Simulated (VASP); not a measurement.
# Sc3Cu (I4/mmm) in VASP: a series of runs

Sc3Cu is run at these levels: PBE; tasks: single point, relaxation of cell and atoms.

Program: VASP 6.6.1. These are calculated values, not measurements. Logs are shortened: lines on timing, memory, paths and dates and some standing lists are left out, and cuts for length are marked.

## Step 1: The cell of the first run

Symmetry: I4/mmm, No. 139, tetragonal system. The conventional cell has a = 3.991 Å, b = 3.991 Å, c = 8.915 Å, α = 90.00°, β = 90.00°, γ = 90.00°. Sc (site symmetry 4/mmm) has 4 Cu at 2.82 Å and 8 Sc at 2.99 Å within 3.7 Å. Within 3.7 Å of Sc (site symmetry -4m2) lie 8 Sc at 2.82 to 2.99 Å and 4 Cu at 2.99 Å. Cu (site symmetry 4/mmm) has 12 Sc at 2.82 to 2.99 Å within 3.7 Å.

## Step 2: Single point, PBE

Contents of INCAR:

```
  PREC = Accurate
  ENCUT = 520
  EDIFF = 1E-7
  ISMEAR = 0
  SIGMA = 0.1
  LREAL = F
  LASPH = T
  NELM = 100
  ALGO = Normal
  ISIF = 2
  LWAVE = F
  LCHARG = F
  GGA = PE
  NBANDS = 30
```

Contents of KPOINTS:

```
Automatic mesh
0
Gamma
  6 6 6
```

Contents of POSCAR:

```
Sc3Cu
1.0
   -1.9955233230      1.9955233230      4.4575326176
    1.9955233230     -1.9955233230      4.4575326176
    1.9955233230      1.9955233230     -4.4575326176
Sc Cu
3 1
Direct
    0.5000000000      0.5000000000      0.0000000000
    0.2500000000      0.7500000000      0.5000000000
    0.7500000000      0.2500000000      0.5000000000
    0.0000000000      0.0000000000      0.0000000000
```

Potentials or basis: VASP PAW PBE potentials, release 64 (Sc_sv, Cu).

Run with:

```bash
$ cat potpaw_PBE.64/Sc_sv/POTCAR potpaw_PBE.64/Cu/POTCAR > POTCAR
$ mpirun -np 1 vasp_std > vasp.out
```

OUTCAR:

```text
PREC = Accurate
   ENCUT = 520
   EDIFF = 1E-7
   ISMEAR = 0
   LREAL = F
   LASPH = T
   NELM = 100
   ISIF = 2
   GGA = PE

 ion  position               nearest neighbor table
   1  0.500  0.500  0.000-   4 2.82   4 2.82   4 2.82   4 2.82   3 2.99   2 2.99   3 2.99   3 2.99
                             2 2.99   2 2.99   3 2.99   2 2.99
   2  0.250  0.750  0.500-   3 2.82   3 2.82   3 2.82   3 2.82   4 2.99   1 2.99   4 2.99   1 2.99
                             4 2.99   4 2.99   1 2.99   1 2.99
   3  0.750  0.250  0.500-   2 2.82   2 2.82   2 2.82   2 2.82   4 2.99   1 2.99   4 2.99   4 2.99
                             1 2.99   1 2.99   4 2.99   1 2.99
   4  0.000  0.000  0.000-   1 2.82   1 2.82   1 2.82   1 2.82   3 2.99   2 2.99   3 2.99   2 2.99
                             3 2.99   3 2.99   2 2.99   2 2.99

  LATTYP: Found a body centered tetragonal cell.
 ALAT       =     3.9910466460
 C/A-ratio  =     2.2337662338

  Lattice vectors:

 A1 = (  -1.9955233230,   1.9955233230,   4.4575326176)
 A2 = (   1.9955233230,  -1.9955233230,   4.4575326176)
 A3 = (   1.9955233230,   1.9955233230,  -4.4575326176)

Analysis of symmetry for initial positions (statically):
=====================================================================
 Subroutine PRICEL returns:
 Original cell was already a primitive cell.

 Routine SETGRP: Setting up the symmetry group for a
 body centered tetragonal supercell.

 Subroutine GETGRP returns: Found 16 space group operations
 (whereof 16 operations were pure point group operations)
 out of a pool of 16 trial point group operations.

The static configuration has the point symmetry D_4h.

Analysis of symmetry for dynamics (positions and initial velocities):
=====================================================================
 Subroutine PRICEL returns:
 Original cell was already a primitive cell.

 Routine SETGRP: Setting up the symmetry group for a
 body centered tetragonal supercell.

 Subroutine GETGRP returns: Found 16 space group operations
 (whereof 16 operations were pure point group operations)
 out of a pool of 16 trial point group operations.

The dynamic configuration has the point symmetry D_4h.

 Subroutine INISYM returns: Found 16 space group operations
 (whereof 16 operations are pure point group operations),
 and found     1 'primitive' translations

----------------------------------------------------------------------------------------

                                     Primitive cell

  volume of cell :      71.0016

  direct lattice vectors                    reciprocal lattice vectors
    -1.995523323  1.995523323  4.457532618     0.000000000  0.250560840  0.112169678
     1.995523323 -1.995523323  4.457532618     0.250560840  0.000000000  0.112169678
     1.995523323  1.995523323 -4.457532618     0.250560840  0.250560840  0.000000000

  length of vectors
     5.275777071  5.275777071  5.275777071     0.274522806  0.274522806  0.354346538

  position of ions in fractional coordinates (direct lattice)
     0.500000000  0.500000000  0.000000000
     0.250000000  0.750000000  0.500000000
     0.750000000  0.250000000  0.500000000
     0.000000000  0.000000000  0.000000000

  ion indices of the primitive-cell ions
   primitive index   ion index
                 1           1
                 2           2
                 3           3
                 4           4

----------------------------------------------------------------------------------------

 KPOINTS: Automatic mesh

Automatic generation of k-mesh.
 Grid dimensions read from file:
 generate k-points for:    6    6    6

 Generating k-lattice:

  Cartesian coordinates                     Fractional coordinates (reciprocal lattice)
     0.000000000  0.041760140  0.018694946     0.166666667  0.000000000  0.000000000
     0.041760140  0.000000000  0.018694946     0.000000000  0.166666667  0.000000000
     0.041760140  0.041760140  0.000000000     0.000000000  0.000000000  0.166666667

  Length of vectors
     0.045753801  0.045753801  0.059057756

  Shift w.r.t. Gamma in fractional coordinates (k-lattice)
     0.000000000  0.000000000  0.000000000

 Subroutine IBZKPT returns following result:
 ===========================================

 Found     30 irreducible k-points:

 Following reciprocal coordinates:
            Coordinates               Weight
  0.000000  0.000000  0.000000      1.000000
  0.166667 -0.000000  0.000000      8.000000
  0.333333 -0.000000  0.000000      8.000000
  0.500000  0.000000  0.000000      4.000000
  0.166667  0.166667  0.000000      8.000000
  0.333333  0.166667  0.000000     16.000000
[... 16 lines left out ...]
 -0.333333 -0.333333  0.166667      8.000000
 -0.166667 -0.333333  0.166667      8.000000
 [... further k-points ...]
   k-points           NKPTS =     30   k-points in BZ     NKDIM =     30   number of bands    NBANDS=     30
   number of dos      NEDOS =    301   number of ions     NIONS =      4
   total plane-waves  NPLWV =  64000
   dimension x,y,z NGX =    40 NGY =   40 NGZ =   40
   dimension x,y,z NGXF=    80 NGYF=   80 NGZF=   80
   ions per type =               3   1
   NGX,Y,Z   is equivalent  to a cutoff of  12.60, 12.60, 12.60 a.u.
   NGXF,Y,Z  is equivalent  to a cutoff of  25.21, 25.21, 25.21 a.u.
 SYSTEM =  unknown system
   PREC   = accura    normal or accurate (medium, high low for compatibility)
   ISTART =      0    job   : 0-new  1-cont  2-samecut
   ICHARG =      2    charge: 1-file 2-atom 10-const
   ISPIN  =      1    spin polarized calculation?
   LNONCOLLINEAR =      F non collinear calculations
   LSORBIT =      F    spin-orbit coupling
   LASPH  =      T    aspherical Exc in radial PAW
   ENCUT  =  520.0 eV  38.22 Ry    6.18 a.u.   9.81  9.81  9.81*2*pi/ulx,y,z
   NELM   =    100;   NELMIN=  2; NELMDL= -5     # of ELM steps
   EDIFF  = 0.1E-06   stopping-criterion for ELM
   LREAL  =      F    real-space projection
   EDIFFG = 0.1E-05   stopping-criterion for IOM
   NSW    =      0    number of steps for IOM
   IBRION =     -1    ionic relax: 0-MD 1-quasi-New 2-CG
   NFREE  =      0    steps in history (QN), initial steepest desc. (CG)
   ISIF   =      2    stress and relaxation
   ISYM   =      2    0-nonsym 1-usesym 2-fastsym
   POTIM  = 0.5000    time-step for ionic-motion
   TEBEG  =    0.0;   TEEND  =   0.0 temperature during run
   PSTRESS=    0.0 pullay stress
   NELECT =      44.0000    total number of electrons
   NUPDOWN=      -1.0000    fix difference up-down
   EMIN   =  10.00;   EMAX   =-10.00  energy-range for DOS
   EFERMI =   0.00;   METHOD = LEGACY
   ISMEAR =     0;   SIGMA  =   0.10  broadening in eV -4-tet -1-fermi 0-gaus
   EFERMI_NEDOS =   21; number of points for ismear=-14 and -15
   IALGO  =     38    algorithm
   IMIX   =      4    mixing-type and parameters
     AMIX     =   0.40;   BMIX     =  1.00
     AMIX_MAG =   1.60;   BMIX_MAG =  1.00
  volume/ion in A,a.u.               =      17.75       119.79
  Fermi-wavevector in a.u.,A,eV,Ry     =   1.395735  2.637557 26.505191  1.948077
  Thomas-Fermi vector in A             =   2.519158
   LORBIT       =      0    0 simple, 1 ext, 2 COOP (PROOUT), +10 PAW based schemes
   GGA     = PE    functional components
   LHFCALC =     F    Hartree Fock is set to
   AEXX    =    0.0000 exact exchange contribution
   IVDW    =     0    specifies the selected vdW correction
   LEPSILON=     F    determine dielectric tensor
   LRPA    =     F    only Hartree local field effects (RPA)
 non-spin polarized calculation
 Gauss-broadening in eV      SIGMA  =   0.10
  energy-cutoff  :      520.00
  volume of cell :       71.00
 maximum number of plane-waves:      1945
   NGX = 19   NGY = 19   NGZ = 19

 number of electron      43.9999988 magnetization

 Free energy of the ion-electron system (eV)
  ---------------------------------------------------
  ext. energy  EPLUGINS =         0.00000000
  ---------------------------------------------------
  free energy    TOTEN  =       -21.74765672 eV

  energy without entropy =      -21.71136482  energy(sigma->0) =      -21.72951077

 E-fermi :   5.5558     XC(G=0): -11.1287

 val. band max:        5.5546750787   @ k =  -0.1667  -0.1667   0.1667
 cond. band min:       5.5717349228   @ k =  -0.1667   0.3333   0.1667
 fundamental gap:      0.0170598441
 Fermi energy:         5.5557607395

 k-point     1 :       0.0000    0.0000    0.0000
  band No.  band energies     occupation
      1     -43.5096      2.00000
      2     -43.3406      2.00000
      3     -43.2291      2.00000
      4     -22.4455      2.00000
      5     -22.4089      2.00000
      6     -22.4089      2.00000
[... 22 lines left out ...]
     29       8.7424      0.00000
     30       8.7600      0.00000

 k-point     2 :       0.1667   -0.0000    0.0000
  band No.  band energies     occupation
      1     -43.4928      2.00000
      2     -43.3426      2.00000
      3     -43.2435      2.00000
      4     -22.4604      2.00000
      5     -22.3715      2.00000
      6     -22.3340      2.00000
[... 22 lines left out ...]
     29       8.5777      0.00000
     30       8.9481      0.00000

 k-point     3 :       0.3333   -0.0000    0.0000
  band No.  band energies     occupation
      1     -43.4514      2.00000
      2     -43.3445      2.00000
      3     -43.2819      2.00000
      4     -22.4106      2.00000
      5     -22.2765      2.00000
      6     -22.2751      2.00000
[... 22 lines left out ...]
     29       8.5119      0.00000
     30       8.9555      0.00000

 k-point     4 :       0.5000    0.0000    0.0000
  band No.  band energies     occupation
      1     -43.4226      2.00000
      2     -43.3373      2.00000
      3     -43.3173      2.00000
      4     -22.3621      2.00000
      5     -22.2477      2.00000
      6     -22.2076      2.00000
[... 22 lines left out ...]
     29       8.3550      0.00000
     30       8.4502      0.00000

 k-point     5 :       0.1667    0.1667    0.0000
  band No.  band energies     occupation
      1     -43.4731      2.00000
      2     -43.3492      2.00000
      3     -43.2559      2.00000
      4     -22.5040      2.00000
      5     -22.3365      2.00000
      6     -22.2668      2.00000
[... 22 lines left out ...]
     29       8.8627      0.00000
     30       8.9495      0.00000
[... 526 lines left out ...]
     29       8.7379      0.00000
     30       8.8478      0.00000

 k-point    22 :      -0.1667    0.5000    0.1667
  band No.  band energies     occupation
      1     -43.4301      2.00000
      2     -43.3676      2.00000
      3     -43.2803      2.00000
      4     -22.3401      2.00000
      5     -22.3163      2.00000
      6     -22.3139      2.00000
[... 22 lines left out ...]
     29       8.3299      0.00000
     30       8.9927      0.00000

 k-point    23 :      -0.3333   -0.3333    0.1667
  band No.  band energies     occupation
      1     -43.4476      2.00000
      2     -43.3750      2.00000
      3     -43.2561      2.00000
      4     -22.4911      2.00000
      5     -22.3049      2.00000
      6     -22.3032      2.00000
[... 22 lines left out ...]
     29       9.0499      0.00000
     30       9.0626      0.00000

 k-point    24 :      -0.1667   -0.3333    0.1667
  band No.  band energies     occupation
      1     -43.4736      2.00000
      2     -43.3621      2.00000
      3     -43.2435      2.00000
      4     -22.4252      2.00000
      5     -22.4060      2.00000
      6     -22.3374      2.00000
[... 22 lines left out ...]
     29       8.5381      0.00000
     30       9.4721      0.00000

 [... further k-points ...]

------------------------ aborting loop because EDIFF is reached ----------------------------------------

  FORCE on cell =-STRESS in cart. coord.  units (eV):
  Direction    XX          YY          ZZ          XY          YZ          ZX
  --------------------------------------------------------------------------------------
  -------------------------------------------------------------------------------------
  Total        5.4166309      5.4166309      5.3425055      0.0000000     -0.0000000     -0.0000000
  in kB      122.2282769    122.2282769    120.5556098      0.0000000     -0.0000000     -0.0000000
  external PRESSURE =     121.6707212 kB  Pullay stress =       0.0000000 kB

 VOLUME and BASIS-vectors are now :
 -----------------------------------------------------------------------------
  energy-cutoff  :      520.00
  volume of cell :       71.00
      direct lattice vectors                 reciprocal lattice vectors
    -1.995523323  1.995523323  4.457532618     0.000000000  0.250560840  0.112169678
     1.995523323 -1.995523323  4.457532618     0.250560840  0.000000000  0.112169678
     1.995523323  1.995523323 -4.457532618     0.250560840  0.250560840  0.000000000

 POSITION                                       TOTAL-FORCE (eV/Angst)
 -----------------------------------------------------------------------------------
      0.00000      0.00000      4.45753         0.000000     -0.000000     -0.000000
      1.99552      0.00000      2.22877         0.000000     -0.000000     -0.000000
      0.00000      1.99552      2.22877        -0.000000      0.000000      0.000000
      0.00000      0.00000      0.00000         0.000000     -0.000000     -0.000000
 -----------------------------------------------------------------------------------
    total drift:                               -0.000000     -0.000000      0.000000

  FREE ENERGIE OF THE ION-ELECTRON SYSTEM (eV)
  ---------------------------------------------------
  free  energy   TOTEN  =       -21.7476567152 eV

  energy  without entropy=      -21.7113648249  energy(sigma->0) =      -21.72951077
```

Run time: 60 s. Hardware: 1 thread of Intel Xeon 6975P-C (Granite Rapids), shared host; peak memory 0.26 GiB.

What came out:

```
Free energy            : -21.7477 eV
Pressure               : 12.2 GPa
Band gap on the k mesh : zero (bands 22 and 23 overlap by 0.20 eV)
```

Caveat: the cell stands under pressure.

(Part 1 of 2 ends here.)
